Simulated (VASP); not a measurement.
Runs of VASP 6.6.1 on Li. The structure is that of space group P6_3/mmc (No. 194), or close to it. The cells are those of the table. This isn't the form of Li at room conditions, which is bcc.

```tsv
level	potentials or basis	cell	smearing	gap on the mesh (eV)	pressure (GPa)
PBEsol	VASP PAW PBE potentials, release 64 (Li_sv)	a = 2.733, b = 2.733, c = 4.457 Å, angles 90.0, 90.0, 120.0°, 2 atoms	tetrahedron	none	7.8
LDA	VASP PAW LDA potentials, release 64 (Li_sv)	a = 2.733, b = 2.733, c = 4.457 Å, angles 90.0, 90.0, 120.0°, 2 atoms	tetrahedron	none	6.3
LDA	VASP PAW LDA potentials, release 64 (Li_sv)	a = 2.633, b = 2.633, c = 4.294 Å, angles 90.0, 90.0, 120.0°, 2 atoms	fermi-dirac 0.05 eV	none	(a)
LDA	VASP PAW LDA potentials, release 64 (Li_sv)	a = 2.733, b = 2.733, c = 4.457 Å, angles 90.0, 90.0, 120.0°, 2 atoms	fermi-dirac 0.05 eV	none	6.3
LDA	VASP PAW LDA potentials, release 64 (Li_sv)	a = 2.526, b = 2.526, c = 4.119 Å, angles 90.0, 90.0, 120.0°, 2 atoms	fermi-dirac 0.05 eV	none	17.8
```

Alike in all rows: task single point; no spin polarisation; k mesh 14 × 14 × 8; cutoff (eV) 750.

Q: Estimate the missing entries.

A: (a) 10.8.

Caveats: the cell stands under pressure; tetrahedron occupations give inexact forces and stress in metals (at least some runs); the PAW data sets were made with another functional, which shifts forces and pressure a little (at least some runs).

A gap of «none» marks levels without a gap at the run's occupations.

Wall times with 2 atoms in the input: PBEsol single point, 30 s; LDA single point (4 runs), 23 to 50 s each. They ran on one MPI rank of Intel Xeon (Emerald Rapids) or Intel Xeon 8481C. Launch command: `mpirun -np 1 vasp_std > vasp.out`. This isn't a like-for-like benchmark. The hosts were shared, so the times are rough.
